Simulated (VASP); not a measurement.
# HfS2 in VASP: single point with revPBE+D3(BJ)

Aim: the single point of HfS2 with revPBE+D3(BJ).

All numbers are computed with VASP 6.6.1; they aren't measurements. Logs are shortened: lines on timing, memory, paths and dates and some standing lists are left out, and cuts for length are marked.

## 1. The cell of the first run

The cell holds a slab with vacuum, 3 atoms: a = 3.649 Å, b = 3.649 Å, c = 23.700 Å, α = 90.00°, β = 90.00°, γ = 120.00°.

## 2. Single point, revPBE+D3(BJ)

INCAR

```
SYSTEM = HfS2
PREC = Accurate
ENCUT = 400
EDIFF = 1E-6
ISMEAR = 0
SIGMA = 0.04
LREAL = .FALSE.
LASPH = .TRUE.
NELM = 120
ALGO = Normal
ISIF = 2
LWAVE = .FALSE.
LCHARG = .TRUE.
LDIPOL = .TRUE.
IDIPOL = 3
DIPOL = 0.5 0.5 0.385
GGA = RE
IVDW = 12
LELF = .TRUE.
LVHAR = .TRUE.
LVACPOTAV = .TRUE.
NBANDS = 18
GGA_COMPAT = .FALSE.
NELMDL = -8
```

KPOINTS

```
Automatic mesh
0
G
  12 12 1
  0 0 0
```

POSCAR

```
HfS2
1.0
    3.6490103265      0.0000000000      0.0000000000
   -1.8245051632      3.1601356414      0.0000000000
    0.0000000000      0.0000000000     23.7000000000
S Hf
2 1
Direct
    0.3333333333      0.6666666667      0.3239678058
    0.6666666667      0.3333333333      0.4455692176
    0.0000000000      0.0000000000      0.3849584350
```

Potentials or basis: VASP PAW PBE potentials, release 64 (S, Hf_pv).

Command:

```bash
$ cat potpaw_PBE.64/S/POTCAR potpaw_PBE.64/Hf_pv/POTCAR > POTCAR
$ mpirun -np 1 vasp_std > vasp.out
```

OUTCAR:

```text
SYSTEM = HfS2
   PREC = Accurate
   ENCUT = 400
   EDIFF = 1E-6
   ISMEAR = 0
   LREAL = .FALSE.
   LASPH = .TRUE.
   NELM = 120
   ISIF = 2
   GGA = RE
   IVDW = 12
   NELMDL = -8
 IVDW          = 12

 ion  position               nearest neighbor table
   1  0.333  0.667  0.324-   3 2.55   3 2.55   3 2.55
   2  0.667  0.333  0.446-   3 2.55   3 2.55   3 2.55
   3  0.000  0.000  0.385-   2 2.55   2 2.55   2 2.55   1 2.55   1 2.55   1 2.55

  LATTYP: Found a hexagonal cell.
 ALAT       =     3.6490103265
 C/A-ratio  =     6.4949117375

  Lattice vectors:

 A1 = (   3.6490103265,   0.0000000000,   0.0000000000)
 A2 = (  -1.8245051632,   3.1601356414,   0.0000000000)
 A3 = (   0.0000000000,   0.0000000000,  23.7000000000)

Analysis of symmetry for initial positions (statically):
=====================================================================
 Subroutine PRICEL returns:
 Original cell was already a primitive cell.

 Routine SETGRP: Setting up the symmetry group for a
 hexagonal supercell.

 Subroutine GETGRP returns: Found  6 space group operations
 (whereof  6 operations were pure point group operations)
 out of a pool of 24 trial point group operations.

The static configuration has the point symmetry C_3v.

Analysis of symmetry for dynamics (positions and initial velocities):
=====================================================================
 Subroutine PRICEL returns:
 Original cell was already a primitive cell.

 Routine SETGRP: Setting up the symmetry group for a
 hexagonal supercell.

 Subroutine GETGRP returns: Found  6 space group operations
 (whereof  6 operations were pure point group operations)
 out of a pool of 24 trial point group operations.

The dynamic configuration has the point symmetry C_3v.

 Subroutine INISYM returns: Found  6 space group operations
 (whereof  6 operations are pure point group operations),
 and found     1 'primitive' translations

----------------------------------------------------------------------------------------

                                     Primitive cell

  volume of cell :     273.2934

  direct lattice vectors                    reciprocal lattice vectors
     3.649010327  0.000000000  0.000000000     0.274046909  0.158221057  0.000000000
    -1.824505163  3.160135641  0.000000000     0.000000000  0.316442113  0.000000000
     0.000000000  0.000000000 23.700000000     0.000000000  0.000000000  0.042194093

  length of vectors
     3.649010327  3.649010326 23.700000000     0.316442113  0.316442113  0.042194093

  position of ions in fractional coordinates (direct lattice)
     0.333333333  0.666666667  0.323967806
     0.666666667  0.333333333  0.445569218
     0.000000000  0.000000000  0.384958435

  ion indices of the primitive-cell ions
   primitive index   ion index
                 1           1
                 2           2
                 3           3

----------------------------------------------------------------------------------------

 KPOINTS: Automatic mesh

Automatic generation of k-mesh.
 Grid dimensions read from file:
 generate k-points for:   12   12    1

 Generating k-lattice:

  Cartesian coordinates                     Fractional coordinates (reciprocal lattice)
     0.022837242  0.013185088  0.000000000     0.083333333  0.000000000  0.000000000
     0.000000000  0.026370176  0.000000000     0.000000000  0.083333333  0.000000000
     0.000000000  0.000000000  0.042194093     0.000000000  0.000000000  1.000000000

  Length of vectors
     0.026370176  0.026370176  0.042194093

  Shift w.r.t. Gamma in fractional coordinates (k-lattice)
     0.000000000  0.000000000  0.000000000

 Subroutine IBZKPT returns following result:
 ===========================================

 Found     19 irreducible k-points:

 Following reciprocal coordinates:
            Coordinates               Weight
  0.000000  0.000000  0.000000      1.000000
  0.083333 -0.000000  0.000000      6.000000
  0.166667  0.000000  0.000000      6.000000
  0.250000  0.000000  0.000000      6.000000
  0.333333  0.000000  0.000000      6.000000
  0.416667  0.000000  0.000000      6.000000
[... 11 lines left out ...]
  0.333333  0.250000  0.000000     12.000000
  0.333333  0.333333  0.000000      2.000000
   k-points           NKPTS =     19   k-points in BZ     NKDIM =     19   number of bands    NBANDS=     18
   number of dos      NEDOS =    301   number of ions     NIONS =      3
   total plane-waves  NPLWV =  92160
   dimension x,y,z NGX =    24 NGY =   24 NGZ =  160
   dimension x,y,z NGXF=    48 NGYF=   48 NGZF=  320
   ions per type =               2   1
   NGX,Y,Z   is equivalent  to a cutoff of  10.93, 10.93, 11.22 a.u.
   NGXF,Y,Z  is equivalent  to a cutoff of  21.87, 21.87, 22.45 a.u.
 SYSTEM =  HfS2
   PREC   = accura    normal or accurate (medium, high low for compatibility)
   ISTART =      0    job   : 0-new  1-cont  2-samecut
   ICHARG =      2    charge: 1-file 2-atom 10-const
   ISPIN  =      1    spin polarized calculation?
   LNONCOLLINEAR =      F non collinear calculations
   LSORBIT =      F    spin-orbit coupling
   LASPH  =      T    aspherical Exc in radial PAW
   ENCUT  =  400.0 eV  29.40 Ry    5.42 a.u.   5.95  5.95 38.65*2*pi/ulx,y,z
   NELM   =    120;   NELMIN=  2; NELMDL= -8     # of ELM steps
   EDIFF  = 0.1E-05   stopping-criterion for ELM
   LREAL  =      F    real-space projection
   EDIFFG = 0.1E-04   stopping-criterion for IOM
   NSW    =      0    number of steps for IOM
   IBRION =     -1    ionic relax: 0-MD 1-quasi-New 2-CG
   NFREE  =      0    steps in history (QN), initial steepest desc. (CG)
   ISIF   =      2    stress and relaxation
   ISYM   =      2    0-nonsym 1-usesym 2-fastsym
   POTIM  = 0.5000    time-step for ionic-motion
   TEBEG  =    0.0;   TEEND  =   0.0 temperature during run
   PSTRESS=    0.0 pullay stress
   NELECT =      22.0000    total number of electrons
   NUPDOWN=      -1.0000    fix difference up-down
   EMIN   =  10.00;   EMAX   =-10.00  energy-range for DOS
   EFERMI =   0.00;   METHOD = LEGACY
   ISMEAR =     0;   SIGMA  =   0.04  broadening in eV -4-tet -1-fermi 0-gaus
   EFERMI_NEDOS =   21; number of points for ismear=-14 and -15
   IALGO  =     38    algorithm
   IMIX   =      4    mixing-type and parameters
     AMIX     =   0.40;   BMIX     =  1.00
     AMIX_MAG =   1.60;   BMIX_MAG =  1.00
  volume/ion in A,a.u.               =      91.10       614.76
  Fermi-wavevector in a.u.,A,eV,Ry     =   0.706870  1.335790  6.798351  0.499665
  Thomas-Fermi vector in A             =   1.792766
   LORBIT       =      0    0 simple, 1 ext, 2 COOP (PROOUT), +10 PAW based schemes
   GGA     = RE    functional components
   LHFCALC =     F    Hartree Fock is set to
   AEXX    =    0.0000 exact exchange contribution
   IVDW    =    12    specifies the selected vdW correction
   LEPSILON=     F    determine dielectric tensor
   LRPA    =     F    only Hartree local field effects (RPA)
 non-spin polarized calculation
 Gauss-broadening in eV      SIGMA  =   0.04
  energy-cutoff  :      400.00
  volume of cell :      273.29
 maximum number of plane-waves:      5016
 NGX is ok and might be reduce to    24
   NGX = 11   NGY = 11   NGZ = 77

 number of electron      22.0000000 magnetization

 dipolmoment           0.000000      0.000000     -0.001904 electrons x Angstroem

 Free energy of the ion-electron system (eV)
  ---------------------------------------------------
  ext. energy  EPLUGINS =         0.00000000
  ---------------------------------------------------
  free energy    TOTEN  =       -22.10572980 eV

  energy without entropy =      -22.10572980  energy(sigma->0) =      -22.10572980

 E-fermi :  -3.7485     XC(G=0):  -2.7851

 val. band max:       -4.0032463429   @ k =   0.0000   0.0000   0.0000
 cond. band min:      -2.6247538064   @ k =   0.5000   0.0000   0.0000
 fundamental gap:      1.3784925365
 Fermi energy:        -3.7484507927

 k-point     1 :       0.0000    0.0000    0.0000
  band No.  band energies     occupation
      1     -34.6863      2.00000
      2     -34.5733      2.00000
      3     -34.5733      2.00000
      4     -16.7473      2.00000
      5     -15.3629      2.00000
      6      -7.9678      2.00000
[... 10 lines left out ...]
     17       1.7689      0.00000
     18       1.9319      0.00000

 k-point     2 :       0.0833   -0.0000    0.0000
  band No.  band energies     occupation
      1     -34.6840      2.00000
      2     -34.5855      2.00000
      3     -34.5761      2.00000
      4     -16.6690      2.00000
      5     -15.3690      2.00000
      6      -7.8825      2.00000
[... 10 lines left out ...]
     17       1.7224      0.00000
     18       2.0843      0.00000

 k-point     3 :       0.1667    0.0000    0.0000
  band No.  band energies     occupation
      1     -34.6777      2.00000
      2     -34.6187      2.00000
      3     -34.5836      2.00000
      4     -16.4490      2.00000
      5     -15.3848      2.00000
      6      -7.6557      2.00000
[... 10 lines left out ...]
     17       2.1250      0.00000
     18       2.4719      0.00000

 k-point     4 :       0.2500    0.0000    0.0000
  band No.  band energies     occupation
      1     -34.6703      2.00000
      2     -34.6622      2.00000
      3     -34.5938      2.00000
      4     -16.1347      2.00000
      5     -15.3992      2.00000
      6      -7.5261      2.00000
[... 270 lines left out ...]
      4     -15.4464      2.00000
      5     -15.3966      2.00000
      6      -7.8820      2.00000
[... 10 lines left out ...]
     17       3.9321      0.00000
     18       4.1010      0.00000

 k-point    18 :       0.3333    0.2500    0.0000
  band No.  band energies     occupation
      1     -34.7193      2.00000
      2     -34.6676      2.00000
      3     -34.6481      2.00000
      4     -15.4121      2.00000
      5     -15.2879      2.00000
      6      -7.9584      2.00000
[... 10 lines left out ...]
     17       3.9281      0.00000
     18       4.3648      0.00000

 k-point    19 :       0.3333    0.3333    0.0000
  band No.  band energies     occupation
      1     -34.6973      2.00000
      2     -34.6969      2.00000
      3     -34.6471      2.00000
      4     -15.3419      2.00000
      5     -15.3073      2.00000
      6      -7.6564      2.00000
[... 10 lines left out ...]
     17       4.0373      0.00000
     18       5.2290      0.00000

------------------------ aborting loop because EDIFF is reached ----------------------------------------

 Edisp (eV)   -1.32258

 E8    (eV) :    -0.9464

  FORCE on cell =-STRESS in cart. coord.  units (eV):
  Direction    XX          YY          ZZ          XY          YZ          ZX
  --------------------------------------------------------------------------------------
  -------------------------------------------------------------------------------------
  Total      -0.92268    -0.92268    -0.04140    -0.00000    -0.00000     0.00000
  in kB      -5.40920    -5.40920    -0.24271    -0.00000    -0.00000     0.00000
  external pressure =       -3.69 kB  Pullay stress =        0.00 kB

 VOLUME and BASIS-vectors are now :
 -----------------------------------------------------------------------------
  energy-cutoff  :      400.00
  volume of cell :      273.29
      direct lattice vectors                 reciprocal lattice vectors
     3.649010327  0.000000000  0.000000000     0.274046909  0.158221057  0.000000000
    -1.824505163  3.160135641  0.000000000     0.000000000  0.316442113  0.000000000
     0.000000000  0.000000000 23.700000000     0.000000000  0.000000000  0.042194093

 POSITION                                       TOTAL-FORCE (eV/Angst)
 -----------------------------------------------------------------------------------
     -0.00000      2.10676      7.67804        -0.000000      0.000000      0.043377
      1.82451      1.05338     10.55999         0.000000      0.000000      0.034989
      0.00000      0.00000      9.12351         0.000000      0.000000     -0.078366
 -----------------------------------------------------------------------------------
    total drift:                                0.000000     -0.000000      0.000766

  FREE ENERGIE OF THE ION-ELECTRON SYSTEM (eV)
  ---------------------------------------------------
  free  energy   TOTEN  =       -23.4283106396 eV

  energy  without entropy=      -23.4283106396  energy(sigma->0) =      -23.42831064

 vacuum level on the upper side and lower side of the slab         2.325         2.355
```

It took 2 min on 1 thread of Intel Xeon 8259CL, shared host; peak memory 0.3 GiB.

What came out:

```yaml
Free_energy: -23.4283 eV
Largest_force: 0.078 eV/Å
Band_gap_on_the_k_mesh: 1.38 eV (least direct gap 2.14 eV)
Dispersion_energy_per_atom: -0.441 eV
```

Forces in eV/Å, atoms in the order of the input:
```
S    0.000  0.000  0.043
S    0.000  0.000  0.035
Hf   0.000  0.000 -0.078
```

Caveat: the PAW data sets were made with another functional, which shifts forces and pressure a little; spin-orbit coupling is left out, which moves the levels of the heavy elements.
